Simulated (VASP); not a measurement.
# Ta (Pm-3m) in VASP: notebook

Ta is run at these levels: PBE; tasks: relaxation of cell and atoms, single point.

All numbers are computed with VASP 6.6.1; they aren't measurements. Logs are shortened: lines on timing, memory, paths and dates and some standing lists are left out, and cuts for length are marked.

## Step 1: The cell of the first run

The structure is cubic, space group Pm-3m (No. 221). The conventional cell has a = 2.824 Å, b = 2.824 Å, c = 2.824 Å, α = 90.00°, β = 90.00°, γ = 90.00°. Within 3.7 Å of Ta (site symmetry m-3m) lie 6 Ta at 2.82 Å.

## Step 2: Relaxation of cell and atoms, PBE

Contents of INCAR:

```
  PREC = Accurate
  ENCUT = 600
  EDIFF = 1E-6
  ISMEAR = -1
  SIGMA = 0.03
  LREAL = F
  LASPH = T
  NELM = 80
  ALGO = Normal
  ISIF = 3
  LWAVE = F
  LCHARG = F
  GGA = PE
  IBRION = 2
  NSW = 100
  EDIFFG = -0.005
```

Contents of KPOINTS:

```
Automatic mesh
0
Gamma
  13 13 13
```

Contents of POSCAR:

```
Ta
1.0
    2.8239559380      0.0000000000      0.0000000000
    0.0000000000      2.8239559380      0.0000000000
    0.0000000000      0.0000000000      2.8239559380
Ta
1
Direct
    0.0000000000      0.0000000000      0.0000000000
```

Potentials or basis: VASP PAW PBE potentials, release 64 (Ta_pv).

Command:

```bash
$ cat potpaw_PBE.64/Ta_pv/POTCAR > POTCAR
$ mpirun -np 1 vasp_std > vasp.out
```

OUTCAR:

```text
PREC = Accurate
   ENCUT = 600
   EDIFF = 1E-6
   ISMEAR = -1
   LREAL = F
   LASPH = T
   NELM = 80
   ISIF = 3
   GGA = PE
   IBRION = 2
   NSW = 100
   EDIFFG = -0.005

 ion  position               nearest neighbor table
   1  0.000  0.000  0.000-

  LATTYP: Found a simple cubic cell.
 ALAT       =     2.8239559380

  Lattice vectors:

 A1 = (   2.8239559380,   0.0000000000,   0.0000000000)
 A2 = (   0.0000000000,   2.8239559380,   0.0000000000)
 A3 = (   0.0000000000,   0.0000000000,   2.8239559380)

Analysis of symmetry for initial positions (statically):
=====================================================================
 Subroutine PRICEL returns:
 Original cell was already a primitive cell.

 Routine SETGRP: Setting up the symmetry group for a
 simple cubic supercell.

 Subroutine GETGRP returns: Found 48 space group operations
[... 9 lines left out ...]

 Routine SETGRP: Setting up the symmetry group for a
 simple cubic supercell.

 Subroutine GETGRP returns: Found 48 space group operations
[... 11 lines left out ...]
                                     Primitive cell

  volume of cell :      22.5203

  direct lattice vectors                    reciprocal lattice vectors
     2.823955938  0.000000000  0.000000000     0.354113174  0.000000000  0.000000000
     0.000000000  2.823955938  0.000000000     0.000000000  0.354113174  0.000000000
     0.000000000  0.000000000  2.823955938     0.000000000  0.000000000  0.354113174

  length of vectors
     2.823955938  2.823955938  2.823955938     0.354113174  0.354113174  0.354113174

  position of ions in fractional coordinates (direct lattice)
     0.000000000  0.000000000  0.000000000

  ion indices of the primitive-cell ions
   primitive index   ion index
                 1           1

----------------------------------------------------------------------------------------

 KPOINTS: Automatic mesh

Automatic generation of k-mesh.
 Grid dimensions read from file:
 generate k-points for:   13   13   13

 Generating k-lattice:

  Cartesian coordinates                     Fractional coordinates (reciprocal lattice)
     0.027239475  0.000000000  0.000000000     0.076923077  0.000000000  0.000000000
     0.000000000  0.027239475  0.000000000     0.000000000  0.076923077  0.000000000
     0.000000000  0.000000000  0.027239475     0.000000000  0.000000000  0.076923077

  Length of vectors
     0.027239475  0.027239475  0.027239475

  Shift w.r.t. Gamma in fractional coordinates (k-lattice)
     0.000000000  0.000000000  0.000000000

 Subroutine IBZKPT returns following result:
 ===========================================

 Found     84 irreducible k-points:

 Following reciprocal coordinates:
            Coordinates               Weight
  0.000000  0.000000  0.000000      1.000000
  0.076923  0.000000  0.000000      6.000000
  0.153846  0.000000  0.000000      6.000000
  0.230769  0.000000  0.000000      6.000000
  0.307692  0.000000  0.000000      6.000000
  0.384615  0.000000  0.000000      6.000000
[... 16 lines left out ...]
  0.307692  0.307692  0.000000     12.000000
  0.384615  0.307692  0.000000     24.000000
 [... further k-points ...]
   k-points           NKPTS =     84   k-points in BZ     NKDIM =     84   number of bands    NBANDS=      9
   number of dos      NEDOS =    301   number of ions     NIONS =      1
   total plane-waves  NPLWV =  13824
   dimension x,y,z NGX =    24 NGY =   24 NGZ =   24
   dimension x,y,z NGXF=    48 NGYF=   48 NGZF=   48
   ions per type =               1
   NGX,Y,Z   is equivalent  to a cutoff of  14.13, 14.13, 14.13 a.u.
   NGXF,Y,Z  is equivalent  to a cutoff of  28.26, 28.26, 28.26 a.u.
 SYSTEM =  unknown system
   PREC   = accura    normal or accurate (medium, high low for compatibility)
   ISTART =      0    job   : 0-new  1-cont  2-samecut
   ICHARG =      2    charge: 1-file 2-atom 10-const
   ISPIN  =      1    spin polarized calculation?
   LNONCOLLINEAR =      F non collinear calculations
   LSORBIT =      F    spin-orbit coupling
   LASPH  =      T    aspherical Exc in radial PAW
   ENCUT  =  600.0 eV  44.10 Ry    6.64 a.u.   5.64  5.64  5.64*2*pi/ulx,y,z
   NELM   =     80;   NELMIN=  2; NELMDL= -5     # of ELM steps
   EDIFF  = 0.1E-05   stopping-criterion for ELM
   LREAL  =      F    real-space projection
   EDIFFG = -.5E-02   stopping-criterion for IOM
   NSW    =    100    number of steps for IOM
   IBRION =      2    ionic relax: 0-MD 1-quasi-New 2-CG
   NFREE  =      1    steps in history (QN), initial steepest desc. (CG)
   ISIF   =      3    stress and relaxation
   ISYM   =      2    0-nonsym 1-usesym 2-fastsym
   POTIM  = 0.5000    time-step for ionic-motion
   TEBEG  =    0.0;   TEEND  =   0.0 temperature during run
   PSTRESS=    0.0 pullay stress
   NELECT =      11.0000    total number of electrons
   NUPDOWN=      -1.0000    fix difference up-down
   EMIN   =  10.00;   EMAX   =-10.00  energy-range for DOS
   EFERMI =   0.00;   METHOD = LEGACY
   ISMEAR =    -1;   SIGMA  =   0.03  broadening in eV -4-tet -1-fermi 0-gaus
   EFERMI_NEDOS =   21; number of points for ismear=-14 and -15
   IALGO  =     38    algorithm
   IMIX   =      4    mixing-type and parameters
     AMIX     =   0.40;   BMIX     =  1.00
     AMIX_MAG =   1.60;   BMIX_MAG =  1.00
  volume/ion in A,a.u.               =      22.52       151.97
  Fermi-wavevector in a.u.,A,eV,Ry     =   1.289282  2.436389 22.616247  1.662247
  Thomas-Fermi vector in A             =   2.421184
   LORBIT       =      0    0 simple, 1 ext, 2 COOP (PROOUT), +10 PAW based schemes
   GGA     = PE    functional components
   LHFCALC =     F    Hartree Fock is set to
   AEXX    =    0.0000 exact exchange contribution
   IVDW    =     0    specifies the selected vdW correction
   LEPSILON=     F    determine dielectric tensor
   LRPA    =     F    only Hartree local field effects (RPA)
 conjugate gradient relaxation of ions
 non-spin polarized calculation
  energy-cutoff  :      600.00
  volume of cell :       22.52
 maximum number of plane-waves:       761
 NGX is ok and might be reduce to    24
   NGX = 11   NGY = 11   NGZ = 11

--------------------------------------- Ionic step        1  -------------------------------------------

 number of electron      11.0000001 magnetization

 Free energy of the ion-electron system (eV)
  ---------------------------------------------------
  ext. energy  EPLUGINS =         0.00000000
  ---------------------------------------------------
  free energy    TOTEN  =       -10.63514057 eV

  energy without entropy =      -10.63295573  energy(sigma->0) =      -10.63404815

------------------------ aborting loop because EDIFF is reached ----------------------------------------

  FORCE on cell =-STRESS in cart. coord.  units (eV):
  Direction    XX          YY          ZZ          XY          YZ          ZX
  --------------------------------------------------------------------------------------
  -------------------------------------------------------------------------------------
  Total       -1.5094299     -1.5094299     -1.5094299      0.0000000      0.0000000      0.0000000
  in kB     -107.3865255   -107.3865255   -107.3865255      0.0000000      0.0000000      0.0000000
  external PRESSURE =    -107.3865255 kB  Pullay stress =       0.0000000 kB

 VOLUME and BASIS-vectors are now :
 -----------------------------------------------------------------------------
  energy-cutoff  :      600.00
  volume of cell :       22.52
      direct lattice vectors                 reciprocal lattice vectors
     2.823955938  0.000000000  0.000000000     0.354113174  0.000000000  0.000000000
     0.000000000  2.823955938  0.000000000     0.000000000  0.354113174  0.000000000
     0.000000000  0.000000000  2.823955938     0.000000000  0.000000000  0.354113174
[... 176 lines left out ...]
 POSITION                                       TOTAL-FORCE (eV/Angst)
 -----------------------------------------------------------------------------------
      2.74396      0.00000      2.74396         0.000000      0.000000      0.000000
 -----------------------------------------------------------------------------------
    total drift:                                0.000000      0.000000     -0.000000

  FREE ENERGIE OF THE ION-ELECTRON SYSTEM (eV)
  ---------------------------------------------------
  free  energy   TOTEN  =       -10.7033873578 eV

  energy  without entropy=      -10.7010956319  energy(sigma->0) =      -10.70224149

--------------------------------------- Ionic step        7  -------------------------------------------

 number of electron      10.9999999 magnetization

 Free energy of the ion-electron system (eV)
  ---------------------------------------------------
  ext. energy  EPLUGINS =         0.00000000
  ---------------------------------------------------
  free energy    TOTEN  =       -10.70341704 eV

  energy without entropy =      -10.70111979  energy(sigma->0) =      -10.70226842

 E-fermi :   4.4384     XC(G=0): -11.8234

 val. band max:        4.3869468420   @ k =   0.2308   0.2308   0.0769
 cond. band min:       4.4400084937   @ k =   0.3846   0.0000   0.0000
 fundamental gap:      0.0530616517
 Fermi energy:         4.4383921845

 k-point     1 :       0.0000    0.0000    0.0000
  band No.  band energies     occupation
      1     -28.9712      2.00000
      2     -28.9712      2.00000
      3     -28.9712      2.00000
      4      -2.7914      2.00000
      5       1.8657      2.00000
      6       1.8657      2.00000
      7      10.5763      0.00000
      8      10.5763      0.00000
      9      10.5763      0.00000

 k-point     2 :       0.0769    0.0000    0.0000
  band No.  band energies     occupation
      1     -29.0440      2.00000
      2     -28.9652      2.00000
      3     -28.9652      2.00000
      4      -2.6130      2.00000
      5       1.9142      2.00000
      6       2.0470      2.00000
      7      10.2515      0.00000
      8      10.2516      0.00000
      9      10.5982      0.00000
[... 253 lines left out ...]
 k-point    24 :       0.3846    0.3077    0.0000
  band No.  band energies     occupation
      1     -29.9051      2.00000
      2     -29.6604      2.00000
      3     -28.8094      2.00000
      4       1.3658      2.00000
      5       2.5254      2.00000
      6       6.2771      0.00000
      7       7.6864      0.00000
      8       7.7364      0.00000
      9       8.4354      0.00000

 [... further k-points ...]
[... 5 lines left out ...]
  --------------------------------------------------------------------------------------
  -------------------------------------------------------------------------------------
  Total        0.0024565      0.0024565      0.0024565      0.0000000      0.0000000     -0.0000000
  in kB        0.1908689      0.1908689      0.1908689      0.0000000      0.0000000     -0.0000000
  external PRESSURE =       0.1908689 kB  Pullay stress =       0.0000000 kB

 VOLUME and BASIS-vectors are now :
 -----------------------------------------------------------------------------
  energy-cutoff  :      600.00
  volume of cell :       20.62
      direct lattice vectors                 reciprocal lattice vectors
     2.742201042  0.000000000 -0.000000000     0.364670564 -0.000000000  0.000000000
     0.000000000  2.742201042  0.000000000    -0.000000000  0.364670564 -0.000000000
    -0.000000000  0.000000000  2.742201042     0.000000000 -0.000000000  0.364670564

 POSITION                                       TOTAL-FORCE (eV/Angst)
 -----------------------------------------------------------------------------------
      0.00000      0.00000      0.00000        -0.000000      0.000000      0.000000
 -----------------------------------------------------------------------------------
    total drift:                                0.000000     -0.000000     -0.000000

  FREE ENERGIE OF THE ION-ELECTRON SYSTEM (eV)
  ---------------------------------------------------
  free  energy   TOTEN  =       -10.7034170431 eV

  energy  without entropy=      -10.7011197882  energy(sigma->0) =      -10.70226842

 reached required accuracy - stopping structural energy minimisation
```

Run time: 19 s. Hardware: 1 thread of Intel Xeon 6975P-C (Granite Rapids), shared host; peak memory 0.16 GiB.

Results:

```
Free energy                            : -10.7034 eV
Relaxed volume                         : 20.62 Å³/atom
Relaxed cell                           : a = 2.742 Å, b = 2.742 Å, c = 2.742 Å, α = 90.00°, β = 90.00°, γ = 90.00°
Space group after relaxing (to 0.05 Å) : Pm-3m (No. 221)
Energy gained by relaxing              : 68.3 meV/atom
Ionic steps                            : 7
Pressure after relaxing                : 0.0 GPa
```

Step by step:
```
step  energy change (eV)  largest force (eV/Å)  pressure (GPa)  volume (Å³)
   1              0.0000                0.0000          -10.74        22.52
   2              0.1274                0.0000           26.38        17.95
   3             -0.0682                0.0000           -0.47        20.69
   4             -0.0683                0.0000           -0.07        20.63
   5             -0.0683                0.0000            0.19        20.60
   6             -0.0682                0.0000           -0.20        20.66
   7             -0.0683                0.0000            0.02        20.62
```

Final structure:
```
Ta
1.0
     2.74220    0.00000    0.00000
     0.00000    2.74220    0.00000
     0.00000    0.00000    2.74220
Ta
1
Direct
  0.00000 0.00000 0.00000
```

Caveat: spin-orbit coupling is left out, which moves the levels of the heavy elements.

(Continued in part 2 of 2.)
